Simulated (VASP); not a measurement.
# Cr (Im-3m) in VASP: a series of runs

Runs on Cr. Level: PBE. Tasks: single point.

All numbers are computed with VASP 6.6.1; they aren't measurements. Logs are shortened: lines on timing, memory, paths and dates and some standing lists are left out, and cuts for length are marked.

## Step 1: The cell of the first run

The structure is cubic, space group Im-3m (No. 229). The conventional cell has a = 2.867 Å, b = 2.867 Å, c = 2.867 Å, α = 90.00°, β = 90.00°, γ = 90.00°. Cr (site symmetry m-3m) has 14 Cr at 2.48 to 2.87 Å within 3.3 Å.

## Step 2: Single point, PBE (volume scaled by 1.020)

Input file INCAR:

```
SYSTEM = Cr
PREC = Accurate
ENCUT = 520
EDIFF = 1E-6
ISMEAR = 0
SIGMA = 0.05
LREAL = .FALSE.
LASPH = .TRUE.
NELM = 100
ALGO = Fast
ISIF = 2
LWAVE = .FALSE.
LCHARG = .FALSE.
GGA = PE
NBANDS = 12
```

Input file KPOINTS:

```
Automatic mesh
0
G
  22 22 22
  0 0 0
```

Input file POSCAR:

```
Cr
1.0
   -1.4335418247      1.4335418247      1.4335418247
    1.4335418247     -1.4335418247      1.4335418247
    1.4335418247      1.4335418247     -1.4335418247
Cr
1
Direct
    0.0000000000      0.0000000000      0.0000000000
```

Potentials or basis: VASP PAW PBE potentials, release 64 (Cr_pv).

On the command line:

```sh
$ cat potpaw_PBE.64/Cr_pv/POTCAR > POTCAR
$ mpirun -np 1 vasp_std > vasp.out
```

OUTCAR:

```text
SYSTEM = Cr
   PREC = Accurate
   ENCUT = 520
   EDIFF = 1E-6
   ISMEAR = 0
   LREAL = .FALSE.
   LASPH = .TRUE.
   NELM = 100
   ISIF = 2
   GGA = PE

 ion  position               nearest neighbor table
   1  0.000  0.000  0.000-

  LATTYP: Found a body centered cubic cell.
 ALAT       =     2.8670836494

  Lattice vectors:

 A1 = (  -1.4335418247,   1.4335418247,   1.4335418247)
 A2 = (   1.4335418247,  -1.4335418247,   1.4335418247)
 A3 = (   1.4335418247,   1.4335418247,  -1.4335418247)

Analysis of symmetry for initial positions (statically):
=====================================================================
 Subroutine PRICEL returns:
 Original cell was already a primitive cell.

 Routine SETGRP: Setting up the symmetry group for a
 body centered cubic supercell.

 Subroutine GETGRP returns: Found 48 space group operations
 (whereof 48 operations were pure point group operations)
 out of a pool of 48 trial point group operations.

The static configuration has the point symmetry O_h .

Analysis of symmetry for dynamics (positions and initial velocities):
=====================================================================
 Subroutine PRICEL returns:
 Original cell was already a primitive cell.

 Routine SETGRP: Setting up the symmetry group for a
 body centered cubic supercell.

 Subroutine GETGRP returns: Found 48 space group operations
 (whereof 48 operations were pure point group operations)
 out of a pool of 48 trial point group operations.

The dynamic configuration has the point symmetry O_h .

 Subroutine INISYM returns: Found 48 space group operations
 (whereof 48 operations are pure point group operations),
 and found     1 'primitive' translations

----------------------------------------------------------------------------------------

                                     Primitive cell

  volume of cell :      11.7840

  direct lattice vectors                    reciprocal lattice vectors
    -1.433541825  1.433541825  1.433541825     0.000000000  0.348786475  0.348786475
     1.433541825 -1.433541825  1.433541825     0.348786475  0.000000000  0.348786475
     1.433541825  1.433541825 -1.433541825     0.348786475  0.348786475  0.000000000

  length of vectors
     2.482967275  2.482967275  2.482967275     0.493258564  0.493258564  0.493258564

  position of ions in fractional coordinates (direct lattice)
     0.000000000  0.000000000  0.000000000

  ion indices of the primitive-cell ions
   primitive index   ion index
                 1           1

----------------------------------------------------------------------------------------

 KPOINTS: Automatic mesh

Automatic generation of k-mesh.
 Grid dimensions read from file:
 generate k-points for:   22   22   22

 Generating k-lattice:

  Cartesian coordinates                     Fractional coordinates (reciprocal lattice)
     0.000000000  0.015853931  0.015853931     0.045454545  0.000000000  0.000000000
     0.015853931  0.000000000  0.015853931     0.000000000  0.045454545  0.000000000
     0.015853931  0.015853931  0.000000000     0.000000000  0.000000000  0.045454545

  Length of vectors
     0.022420844  0.022420844  0.022420844

  Shift w.r.t. Gamma in fractional coordinates (k-lattice)
     0.000000000  0.000000000  0.000000000

 Subroutine IBZKPT returns following result:
 ===========================================

 Found    328 irreducible k-points:

 Following reciprocal coordinates:
            Coordinates               Weight
  0.000000  0.000000  0.000000      1.000000
  0.045455  0.000000  0.000000     12.000000
  0.090909  0.000000  0.000000     12.000000
  0.136364  0.000000  0.000000     12.000000
  0.181818  0.000000  0.000000     12.000000
  0.227273  0.000000  0.000000     12.000000
[... 16 lines left out ...]
  0.090909  0.090909  0.000000     24.000000
  0.136364  0.090909  0.000000     48.000000
 [... further k-points ...]
   k-points           NKPTS =    328   k-points in BZ     NKDIM =    328   number of bands    NBANDS=     12
   number of dos      NEDOS =    301   number of ions     NIONS =      1
   total plane-waves  NPLWV =   5832
   dimension x,y,z NGX =    18 NGY =   18 NGZ =   18
   dimension x,y,z NGXF=    36 NGYF=   36 NGZF=   36
   ions per type =               1
   NGX,Y,Z   is equivalent  to a cutoff of  12.05, 12.05, 12.05 a.u.
   NGXF,Y,Z  is equivalent  to a cutoff of  24.10, 24.10, 24.10 a.u.
 SYSTEM =  Cr
   PREC   = accura    normal or accurate (medium, high low for compatibility)
   ISTART =      0    job   : 0-new  1-cont  2-samecut
   ICHARG =      2    charge: 1-file 2-atom 10-const
   ISPIN  =      1    spin polarized calculation?
   LNONCOLLINEAR =      F non collinear calculations
   LSORBIT =      F    spin-orbit coupling
   LASPH  =      T    aspherical Exc in radial PAW
   ENCUT  =  520.0 eV  38.22 Ry    6.18 a.u.   4.62  4.62  4.62*2*pi/ulx,y,z
   NELM   =    100;   NELMIN=  2; NELMDL= -5     # of ELM steps
   EDIFF  = 0.1E-05   stopping-criterion for ELM
   LREAL  =      F    real-space projection
   EDIFFG = 0.1E-04   stopping-criterion for IOM
   NSW    =      0    number of steps for IOM
   IBRION =     -1    ionic relax: 0-MD 1-quasi-New 2-CG
   NFREE  =      0    steps in history (QN), initial steepest desc. (CG)
   ISIF   =      2    stress and relaxation
   ISYM   =      2    0-nonsym 1-usesym 2-fastsym
   POTIM  = 0.5000    time-step for ionic-motion
   TEBEG  =    0.0;   TEEND  =   0.0 temperature during run
   PSTRESS=    0.0 pullay stress
   NELECT =      12.0000    total number of electrons
   NUPDOWN=      -1.0000    fix difference up-down
   EMIN   =  10.00;   EMAX   =-10.00  energy-range for DOS
   EFERMI =   0.00;   METHOD = LEGACY
   ISMEAR =     0;   SIGMA  =   0.05  broadening in eV -4-tet -1-fermi 0-gaus
   EFERMI_NEDOS =   21; number of points for ismear=-14 and -15
   IALGO  =     68    algorithm
   IMIX   =      4    mixing-type and parameters
     AMIX     =   0.40;   BMIX     =  1.00
     AMIX_MAG =   1.60;   BMIX_MAG =  1.00
  volume/ion in A,a.u.               =      11.78        79.52
  Fermi-wavevector in a.u.,A,eV,Ry     =   1.647043  3.112460 36.909204  2.712750
  Thomas-Fermi vector in A             =   2.736569
   LORBIT       =      0    0 simple, 1 ext, 2 COOP (PROOUT), +10 PAW based schemes
   GGA     = PE    functional components
   LHFCALC =     F    Hartree Fock is set to
   AEXX    =    0.0000 exact exchange contribution
   IVDW    =     0    specifies the selected vdW correction
   LEPSILON=     F    determine dielectric tensor
   LRPA    =     F    only Hartree local field effects (RPA)
 non-spin polarized calculation
 RMM-DIIS sequential band-by-band and
 Gauss-broadening in eV      SIGMA  =   0.05
  energy-cutoff  :      520.00
  volume of cell :       11.78
 maximum number of plane-waves:       331
   NGX =  9   NGY =  9   NGZ =  9

 number of electron      11.9999983 magnetization

 Free energy of the ion-electron system (eV)
  ---------------------------------------------------
  ext. energy  EPLUGINS =         0.00000000
  ---------------------------------------------------
  free energy    TOTEN  =        -9.51043160 eV

  energy without entropy =       -9.50917451  energy(sigma->0) =       -9.50980305

 E-fermi :  10.6897     XC(G=0): -13.5588

 val. band max:       10.6857356680   @ k =  -0.1818   0.1818   0.0455
 cond. band min:      10.6957450525   @ k =  -0.4091   0.4545   0.2727
 fundamental gap:      0.0100093845
 Fermi energy:        10.6896826154

 k-point     1 :       0.0000    0.0000    0.0000
  band No.  band energies     occupation
      1     -32.0695      2.00000
      2     -32.0695      2.00000
      3     -32.0695      2.00000
      4       2.9054      2.00000
      5       9.7991      2.00000
      6       9.7991      2.00000
      7       9.7991      2.00000
      8      11.8000      0.00000
      9      11.8000      0.00000
     10      17.7765      0.00000
     11      32.8360      0.00000
     12      32.8360      0.00000

 k-point     2 :       0.0455    0.0000    0.0000
  band No.  band energies     occupation
      1     -32.0877      2.00000
      2     -32.0751      2.00000
      3     -32.0696      2.00000
      4       2.9949      2.00000
      5       9.7648      2.00000
      6       9.7940      2.00000
      7       9.8591      2.00000
      8      11.7607      0.00000
      9      11.8024      0.00000
     10      17.7766      0.00000
     11      32.6169      0.00000
     12      32.8402      0.00000

 k-point     3 :       0.0909    0.0000    0.0000
  band No.  band energies     occupation
      1     -32.1406      2.00000
      2     -32.0914      2.00000
      3     -32.0699      2.00000
      4       3.2588      2.00000
      5       9.6656      2.00000
      6       9.7719      2.00000
      7      10.0362      2.00000
      8      11.6602      0.00000
      9      11.8102      0.00000
     10      17.7765      0.00000
     11      31.9684      0.00000
     12      32.6862      0.00000
[... 286 lines left out ...]
 k-point    23 :       0.0909    0.0909    0.0000
  band No.  band energies     occupation
      1     -32.2697      2.00000
      2     -32.1157      2.00000
      3     -32.0869      2.00000
      4       3.9276      2.00000
      5       9.4931      2.00000
      6       9.5766      2.00000
      7      10.5317      1.99999
      8      11.4530      0.00000
      9      11.8716      0.00000
     10      17.7765      0.00000
     11      30.6536      0.00000
     12      31.7221      0.00000

 k-point    24 :       0.1364    0.0909    0.0000
  band No.  band energies     occupation
      1     -32.3663      2.00000
      2     -32.1464      2.00000
      3     -32.0923      2.00000
      4       4.4678      2.00000
      5       9.3208      2.00000
      6       9.4473      2.00000
      7      10.9347      0.00000
      8      11.3659      0.00000
      9      11.9254      0.00000
     10      17.7763      0.00000
     11      29.5562      0.00000
     12      30.9015      0.00000

 [... further k-points ...]
[... 5 lines left out ...]
  --------------------------------------------------------------------------------------
  -------------------------------------------------------------------------------------
  Total       -0.3758691     -0.3758691     -0.3758691     -0.0000000      0.0000000     -0.0000000
  in kB      -51.1041371    -51.1041371    -51.1041371     -0.0000000      0.0000000     -0.0000000
  external PRESSURE =     -51.1041371 kB  Pullay stress =       0.0000000 kB

 VOLUME and BASIS-vectors are now :
 -----------------------------------------------------------------------------
  energy-cutoff  :      520.00
  volume of cell :       11.78
      direct lattice vectors                 reciprocal lattice vectors
    -1.433541825  1.433541825  1.433541825     0.000000000  0.348786475  0.348786475
     1.433541825 -1.433541825  1.433541825     0.348786475  0.000000000  0.348786475
     1.433541825  1.433541825 -1.433541825     0.348786475  0.348786475  0.000000000

 POSITION                                       TOTAL-FORCE (eV/Angst)
 -----------------------------------------------------------------------------------
      0.00000      0.00000      0.00000        -0.000000      0.000000      0.000000
 -----------------------------------------------------------------------------------
    total drift:                                0.000000      0.000000      0.000000

  FREE ENERGIE OF THE ION-ELECTRON SYSTEM (eV)
  ---------------------------------------------------
  free  energy   TOTEN  =        -9.5104315963 eV

  energy  without entropy=       -9.5091745066  energy(sigma->0) =       -9.50980305
```

Run time: 17 s. Hardware: 1 thread of Intel Xeon 6975P-C (Granite Rapids), shared host; peak memory 0.15 GiB.

What came out:

```
Free energy            : -9.5104 eV
Pressure               : -5.1 GPa
Band gap on the k mesh : zero (band 6 reaches 13.06 eV, above the bottom of band 7 at 9.80 eV)
```

Caveat: the run has no spin polarisation.

(Part 1 of 2 ends here.)
